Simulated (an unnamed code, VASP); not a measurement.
**Two plane-wave programs on Ba**

The input INCAR:

```
PREC = Accurate
ENCUT = 500
EDIFF = 1E-6
ISMEAR = 0
SIGMA = 0.1
LREAL = False
LASPH = True
NELM = 120
ALGO = Normal
ISIF = 2
LWAVE = False
LCHARG = False
GGA = PS
NBANDS = 11
GGA_COMPAT = False
```

The input KPOINTS:

```
Automatic mesh
0
Gamma
  6 6 6
```

File POSCAR:

```
Ba
1.0
    0.0000000000      3.1711529127      3.1711529127
    3.1711529127      0.0000000000      3.1711529127
    3.1711529127      3.1711529127      0.0000000000
Ba
1
Direct
    0.0000000000      0.0000000000      0.0000000000
```

Input for the unnamed code:

```yaml
crystal:
  lattice:
    - [0.0, 3.1711529127, 3.1711529127]
    - [3.1711529127, 0.0, 3.1711529127]
    - [3.1711529127, 3.1711529127, 0.0]
  atoms:
    - { symbol: Ba, position: [0.0, 0.0, 0.0] }
basis:
  ecutwfc: 420
kpoints:
  mp_grid: { grid: [6, 6, 6] }
hamiltonian:
  xc: pbesol
scf:
  occupations: { method: gaussian, width: 0.1 }
output:
  forces: true
  stress: true
  eigenvalues: true
```

Alike in both runs: task single point; functional PBEsol; k mesh 6 × 6 × 6; occupations gaussian, width 0.1 eV; no spin polarisation.

|  | VASP | unnamed code |
| --- | --- | --- |
| version | VASP 6.6.1 | unnamed code |
| potentials or method | VASP PAW PBE potentials, release 64 (Ba_sv) | scalar-relativistic, plane waves, PAW |
| plane-wave cutoff (eV) | 500 | 420 |
| valence electrons in the cell | 10 | 10 |

|  | VASP | unnamed code | unnamed code less VASP |
| --- | --- | --- | --- |
| gap on the k mesh at the Fermi level (eV) | none | none | - |
| pressure (GPa) | -0.7 | -0.7 | -0.05 |

VASP's potentials were made for PBE, not for PBEsol. A gap of «none» marks a metal or a gap that the smearing closes.

Neither program's run includes spin-orbit coupling.

Cost of the runs:

- unnamed code: 1.1 s of wall time on 1 thread of an Arm Neoverse V1, started by `dft run input.yaml --threads 1 --pin off --max-ram 2560MiB --backend cpu --events-out ev --progress --plain --runs-dir out`.

Each time is that of a single run on a host shared with other jobs, which can slow it. A time includes anything else that the run computed. The unnamed code was a development build. These times show the scale of the cost.
